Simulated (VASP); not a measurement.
# MoSe2 in VASP: a series of runs

MoSe2 is run at these levels: HSE06; tasks: single point.

Program: VASP 6.6.1. These are calculated values, not measurements. Logs are shortened: lines on timing, memory, paths and dates and some standing lists are left out, and cuts for length are marked.

## Step 1: The cell of the first run

The cell holds a slab with vacuum, 3 atoms: a = 3.245 Å, b = 3.245 Å, c = 30.480 Å, α = 90.00°, β = 90.00°, γ = 120.00°.

## Step 2: Single point, HSE06

POSCAR reads:

```
MoSe2
1.0
    3.2448396724      0.0000000000      0.0000000000
   -1.6224198362      2.8101135875      0.0000000000
    0.0000000000      0.0000000000     30.4799128456
Mo Se
1 2
Direct
    0.0000000000      0.0000000000      0.2952764349
    0.3333333333      0.6666666667      0.3510928192
    0.6666666667      0.3333333333      0.2394600506
```

INCAR.step1 reads:

```
SYSTEM = MoSe2
PREC     = Accurate       ! precision mode
ENCUT    = 400            ! plane-wave cutoff, eV
EDIFF    = 1E-5           ! SCF threshold, eV
ISMEAR   = -1             ! smearing method
SIGMA    = 0.02           ! smearing width, eV
LREAL    = .False.        ! projectors in reciprocal space
LASPH    = .True.         ! aspherical terms in the spheres
NELM     = 120            ! most SCF steps
ALGO     = Normal         ! electronic algorithm
ISIF     = 2              ! what is computed and relaxed
LWAVE    = .True.         ! write WAVECAR
LDIPOL   = .True.       
IDIPOL   = 3            
DIPOL    = 0.5 0.5 0.295
NBANDS   = 20             ! bands
GGA      = PE             ! functional
GGA_COMPAT= .False.      
NELMDL   = -8
```

INCAR.step2 reads:

```
SYSTEM = MoSe2
PREC     = Accurate       ! precision mode
ENCUT    = 400            ! plane-wave cutoff, eV
EDIFF    = 1E-6           ! SCF threshold, eV
ISMEAR   = -1             ! smearing method
SIGMA    = 0.02           ! smearing width, eV
LREAL    = .False.        ! projectors in reciprocal space
LASPH    = .True.         ! aspherical terms in the spheres
NELM     = 120            ! most SCF steps
ALGO     = Normal         ! electronic algorithm
ISIF     = 2              ! what is computed and relaxed
LWAVE    = .False.        ! write WAVECAR
LCHARG   = .True.         ! write CHGCAR
LDIPOL   = .True.       
IDIPOL   = 3            
DIPOL    = 0.5 0.5 0.295
GGA      = PE             ! functional
LHFCALC  = .True.         ! exact exchange
HFSCREEN = 0.2079         ! screening, 1/A
PRECFOCK = Normal       
LELF     = .True.         ! ELF
LVHAR    = .True.       
LVACPOTAV= .True.       
NBANDS   = 20             ! bands
ISTART   = 1            
GGA_COMPAT= .False.
```

KPOINTS reads:

```
Automatic mesh
0
Gamma
  6 6 1
  0 0 0
```

Potentials or basis: VASP PAW PBE potentials, release 64 (Mo_sv, Se).

Launch:

```sh
> cat potpaw_PBE.64/Mo_sv/POTCAR potpaw_PBE.64/Se/POTCAR > POTCAR
> cp INCAR.step1 INCAR
> mpirun -np 1 vasp_std > vasp.out
> cp INCAR.step2 INCAR
> mpirun -np 1 vasp_std > vasp.out
```

OUTCAR:

```text
SYSTEM = MoSe2
   PREC = Accurate
   ENCUT = 400
   EDIFF = 1E-6
   ISMEAR = -1
   LREAL = .False.
   LASPH = .True.
   NELM = 120
   ISIF = 2
   GGA = PE
   LHFCALC = .True.
   HFSCREEN = 0.2079
   PRECFOCK = Normal
   ISTART = 1

 ion  position               nearest neighbor table
   1  0.000  0.000  0.295-   2 2.53   3 2.53   2 2.53   3 2.53   2 2.53   3 2.53
   2  0.333  0.667  0.351-   1 2.53   1 2.53   1 2.53
   3  0.667  0.333  0.239-   1 2.53   1 2.53   1 2.53

  LATTYP: Found a hexagonal cell.
 ALAT       =     3.2448396724
 C/A-ratio  =     9.3933494172

  Lattice vectors:

 A1 = (   3.2448396724,   0.0000000000,   0.0000000000)
 A2 = (  -1.6224198362,   2.8101135875,   0.0000000000)
 A3 = (   0.0000000000,   0.0000000000,  30.4799128456)

Analysis of symmetry for initial positions (statically):
=====================================================================
 Subroutine PRICEL returns:
 Original cell was already a primitive cell.

 Routine SETGRP: Setting up the symmetry group for a
 hexagonal supercell.

 Subroutine GETGRP returns: Found 12 space group operations
 (whereof  6 operations were pure point group operations)
 out of a pool of 24 trial point group operations.

The static configuration has the point symmetry C_3v.
 The point group associated with its full space group is D_3d.

Analysis of symmetry for dynamics (positions and initial velocities):
=====================================================================
 Subroutine PRICEL returns:
 Original cell was already a primitive cell.

 Routine SETGRP: Setting up the symmetry group for a
 hexagonal supercell.

 Subroutine GETGRP returns: Found 12 space group operations
 (whereof  6 operations were pure point group operations)
 out of a pool of 24 trial point group operations.

The dynamic configuration has the point symmetry C_3v.
 The point group associated with its full space group is D_3d.

 Subroutine INISYM returns: Found 12 space group operations
 (whereof  6 operations are pure point group operations),
 and found     1 'primitive' translations

----------------------------------------------------------------------------------------

                                     Primitive cell

  volume of cell :     277.9271

  direct lattice vectors                    reciprocal lattice vectors
     3.244839672  0.000000000  0.000000000     0.308181636  0.177928751  0.000000000
    -1.622419836  2.810113588  0.000000000     0.000000000  0.355857501  0.000000000
     0.000000000  0.000000000 30.479912846     0.000000000  0.000000000  0.032808493

  length of vectors
     3.244839672  3.244839672 30.479912846     0.355857501  0.355857501  0.032808493

  position of ions in fractional coordinates (direct lattice)
     0.000000000  0.000000000  0.295276435
     0.333333333  0.666666667  0.351092819
     0.666666667  0.333333333  0.239460051

  ion indices of the primitive-cell ions
   primitive index   ion index
                 1           1
                 2           2
                 3           3

----------------------------------------------------------------------------------------

 KPOINTS: Automatic mesh

Automatic generation of k-mesh.
 Grid dimensions read from file:
 generate k-points for:    6    6    1

 Generating k-lattice:

  Cartesian coordinates                     Fractional coordinates (reciprocal lattice)
     0.051363606  0.029654792  0.000000000     0.166666667  0.000000000  0.000000000
     0.000000000  0.059309584  0.000000000     0.000000000  0.166666667  0.000000000
     0.000000000  0.000000000  0.032808493     0.000000000  0.000000000  1.000000000

  Length of vectors
     0.059309584  0.059309584  0.032808493

  Shift w.r.t. Gamma in fractional coordinates (k-lattice)
     0.000000000  0.000000000  0.000000000

 Subroutine IBZKPT returns following result:
 ===========================================

 Found      7 irreducible k-points:

 Following reciprocal coordinates:
            Coordinates               Weight
  0.000000  0.000000  0.000000      1.000000
  0.166667  0.000000  0.000000      6.000000
  0.333333  0.000000  0.000000      6.000000
  0.500000  0.000000  0.000000      3.000000
  0.166667  0.166667  0.000000      6.000000
  0.333333  0.166667  0.000000     12.000000
  0.333333  0.333333  0.000000      2.000000
   k-points           NKPTS =      7   k-points in BZ     NKDIM =     36   number of bands    NBANDS=     20
   number of dos      NEDOS =    301   number of ions     NIONS =      3
   total plane-waves  NPLWV = 115200
   dimension x,y,z NGX =    24 NGY =   24 NGZ =  200
   dimension x,y,z NGXF=    48 NGYF=   48 NGZF=  400
   ions per type =               1   2
   NGX,Y,Z   is equivalent  to a cutoff of  12.30, 12.30, 10.91 a.u.
   NGXF,Y,Z  is equivalent  to a cutoff of  24.59, 24.59, 21.82 a.u.
 SYSTEM =  MoSe2
   PREC   = accura    normal or accurate (medium, high low for compatibility)
   ISTART =      1    job   : 0-new  1-cont  2-samecut
   ICHARG =      0    charge: 1-file 2-atom 10-const
   ISPIN  =      1    spin polarized calculation?
   LNONCOLLINEAR =      F non collinear calculations
   LSORBIT =      F    spin-orbit coupling
   LASPH  =      T    aspherical Exc in radial PAW
   ENCUT  =  400.0 eV  29.40 Ry    5.42 a.u.   5.29  5.29 49.71*2*pi/ulx,y,z
   NELM   =    120;   NELMIN=  2; NELMDL=  0     # of ELM steps
   EDIFF  = 0.1E-05   stopping-criterion for ELM
   LREAL  =      F    real-space projection
   EDIFFG = 0.1E-04   stopping-criterion for IOM
   NSW    =      0    number of steps for IOM
   IBRION =     -1    ionic relax: 0-MD 1-quasi-New 2-CG
   NFREE  =      0    steps in history (QN), initial steepest desc. (CG)
   ISIF   =      2    stress and relaxation
   ISYM   =      3    0-nonsym 1-usesym 2-fastsym
   POTIM  = 0.5000    time-step for ionic-motion
   TEBEG  =    0.0;   TEEND  =   0.0 temperature during run
   PSTRESS=    0.0 pullay stress
   NELECT =      26.0000    total number of electrons
   NUPDOWN=      -1.0000    fix difference up-down
   EMIN   =  10.00;   EMAX   =-10.00  energy-range for DOS
   EFERMI =   0.00;   METHOD = LEGACY
   ISMEAR =    -1;   SIGMA  =   0.02  broadening in eV -4-tet -1-fermi 0-gaus
   EFERMI_NEDOS =   21; number of points for ismear=-14 and -15
   IALGO  =     38    algorithm
   IMIX   =      1    mixing-type and parameters
     AMIX     =   0.40;   BMIX     =  1.00
     AMIX_MAG =   1.60;   BMIX_MAG =  1.00
  volume/ion in A,a.u.               =      92.64       625.18
  Fermi-wavevector in a.u.,A,eV,Ry     =   0.743171  1.404390  7.514549  0.552304
  Thomas-Fermi vector in A             =   1.838224
   LORBIT       =      0    0 simple, 1 ext, 2 COOP (PROOUT), +10 PAW based schemes
   GGA     = PE    functional components
   LHFCALC =     T    Hartree Fock is set to
   PRECFOCK=normal    Normal, Fast or Accurate (Low or Medium for compatibility)
   ENCUT4O =  -1.0   cutoff for four orbital integrals eV
   NKREDX  =     1    reduce k-point grid by
   NKREDY  =     1    reduce k-point grid by
   NKREDZ  =     1    reduce k-point grid by
   AEXX    =    0.2500 exact exchange contribution
   HFSCREEN=    0.2079 screening length (either q_TF or 0.3 A-1)
   HFSCREENC=   0.2079 screening length for correlation (either q_TF or 0.3 A-1)
   ENCUTFOCK=  -1.0 apply spherical cutoff to Coloumb kernel
   IVDW    =     0    specifies the selected vdW correction
   LEPSILON=     F    determine dielectric tensor
   LRPA    =     F    only Hartree local field effects (RPA)
 non-spin polarized calculation
  energy-cutoff  :      400.00
  volume of cell :      277.93
 maximum number of plane-waves:      5080
 NGX is ok and might be reduce to    24
  NGX = 16; NGY = 16; NGZ =150

 number of electron      26.0000005 magnetization

 dipolmoment           0.000000      0.000000     -0.000003 electrons x Angstroem

 Free energy of the ion-electron system (eV)
  ---------------------------------------------------
  ext. energy  EPLUGINS =         0.00000000
  ---------------------------------------------------
  free energy    TOTEN  =       -23.14653062 eV

  energy without entropy =      -23.14228696  energy(sigma->0) =      -23.14440879

 E-fermi :  -2.0320     XC(G=0):  -2.2023

 val. band max:       -2.9222325876   @ k =   0.3333   0.1667   0.0000
 cond. band min:      -2.0181740107   @ k =   0.1667   0.1667   0.0000
 fundamental gap:      0.9040585770
 Fermi energy:        -2.0320371819

 k-point     1 :       0.0000    0.0000    0.0000
  band No.  band energies     occupation
      1     -68.1069      2.00000
      2     -40.8070      2.00000
      3     -40.6447      2.00000
      4     -40.6447      2.00000
      5     -19.1002      2.00000
      6     -18.0810      2.00000
[... 12 lines left out ...]
     19       2.1951      0.00000
     20       2.6097      0.00000

 k-point     2 :       0.1667    0.0000    0.0000
  band No.  band energies     occupation
      1     -68.0978      2.00000
      2     -40.7878      2.00000
      3     -40.7418      2.00000
      4     -40.6675      2.00000
      5     -18.6421      2.00000
      6     -17.8555      2.00000
[... 12 lines left out ...]
     19       2.7945      0.00000
     20       3.1460      0.00000

 k-point     3 :       0.3333    0.0000    0.0000
  band No.  band energies     occupation
      1     -68.0796      2.00000
      2     -40.9304      2.00000
      3     -40.7480      2.00000
      4     -40.7127      2.00000
      5     -17.6003      2.00000
      6     -17.2421      2.00000
[... 12 lines left out ...]
     19       4.2259      0.00000
     20       4.4484      0.00000

 k-point     4 :       0.5000    0.0000    0.0000
  band No.  band energies     occupation
      1     -68.0705      2.00000
      2     -41.0224      2.00000
      3     -40.7353      2.00000
      4     -40.7279      2.00000
      5     -17.1928      2.00000
      6     -16.5501      2.00000
[... 12 lines left out ...]
     19       4.0914      0.00000
     20       4.9032      0.00000

 k-point     5 :       0.1667    0.1667    0.0000
  band No.  band energies     occupation
      1     -68.0842      2.00000
      2     -40.8661      2.00000
      3     -40.7588      2.00000
      4     -40.7189      2.00000
      5     -17.8451      2.00000
      6     -17.4675      2.00000
[... 12 lines left out ...]
     19       3.8775      0.00000
     20       4.1964      0.00000

 k-point     6 :       0.3333    0.1667    0.0000
  band No.  band energies     occupation
      1     -68.0706      2.00000
      2     -40.9746      2.00000
      3     -40.7842      2.00000
      4     -40.7282      2.00000
      5     -17.0644      2.00000
      6     -16.7414      2.00000
[... 12 lines left out ...]
     19       4.7444      0.00000
     20       5.4350      0.00000

 k-point     7 :       0.3333    0.3333    0.0000
  band No.  band energies     occupation
      1     -68.0661      2.00000
      2     -40.9086      2.00000
      3     -40.9086      2.00000
      4     -40.7186      2.00000
      5     -16.6219      2.00000
      6     -16.6219      2.00000
[... 12 lines left out ...]
     19       6.0688      0.00000
     20       6.0688      0.00000

------------------------ aborting loop because EDIFF is reached ----------------------------------------

  FORCE on cell =-STRESS in cart. coord.  units (eV):
  Direction    XX          YY          ZZ          XY          YZ          ZX
  --------------------------------------------------------------------------------------
  -------------------------------------------------------------------------------------
  Total       -0.1004167     -0.1004167     -0.1076571      0.0000000      0.0000000      0.0000000
  in kB       -0.5788762     -0.5788762     -0.6206151      0.0000000      0.0000000      0.0000000
  external PRESSURE =      -0.5927892 kB  Pullay stress =       0.0000000 kB

 VOLUME and BASIS-vectors are now :
 -----------------------------------------------------------------------------
  energy-cutoff  :      400.00
  volume of cell :      277.93
      direct lattice vectors                 reciprocal lattice vectors
     3.244839672  0.000000000  0.000000000     0.308181636  0.177928751  0.000000000
    -1.622419836  2.810113588  0.000000000     0.000000000  0.355857501  0.000000000
     0.000000000  0.000000000 30.479912846     0.000000000  0.000000000  0.032808493

 POSITION                                       TOTAL-FORCE (eV/Angst)
 -----------------------------------------------------------------------------------
      0.00000      0.00000      9.00000         0.000000      0.000000      0.000000
     -0.00000      1.87341     10.70128        -0.000000      0.000000      0.002475
      1.62242      0.93670      7.29872        -0.000000     -0.000000     -0.002475
 -----------------------------------------------------------------------------------
    total drift:                               -0.000000     -0.000000     -0.000048

  FREE ENERGIE OF THE ION-ELECTRON SYSTEM (eV)
  ---------------------------------------------------
  free  energy   TOTEN  =       -23.1465306155 eV

  energy  without entropy=      -23.1422869595  energy(sigma->0) =      -23.14440879

 vacuum level on the upper side and lower side of the slab         2.491         2.491
```

Run time: 18 min. Hardware: 1 thread of Intel Xeon Platinum 8488C (Sapphire Rapids), shared host; peak memory 0.45 GiB.

Results:

| Quantity | Value |
| --- | --- |
| Free energy | -23.1465 eV |
| Band gap on the k mesh | zero (bands 13 and 14 overlap by 0.24 eV) |

Forces on the atoms (eV/Å):
```
Mo   0.000  0.000  0.000
Se   0.000  0.000  0.002
Se   0.000  0.000 -0.002
```

Levels at points of the mesh, in eV from the Fermi level:
```
           k point  band 10  band 11  band 12  band 13  band 14  band 15  band 16  band 17
(0.00, 0.00, 0.00)    -3.86    -1.77    -1.21    -1.21     0.46     0.46     3.85     3.85
(0.50, 0.00, 0.00)    -4.36    -3.54    -2.86    -1.64     1.25     1.81     3.68     4.30
```

Caveat: the k points lie up to 0.37 Å⁻¹ apart; the PAW data sets were made with another functional, which shifts forces and pressure a little.

(Part 1 of 2 ends here.)
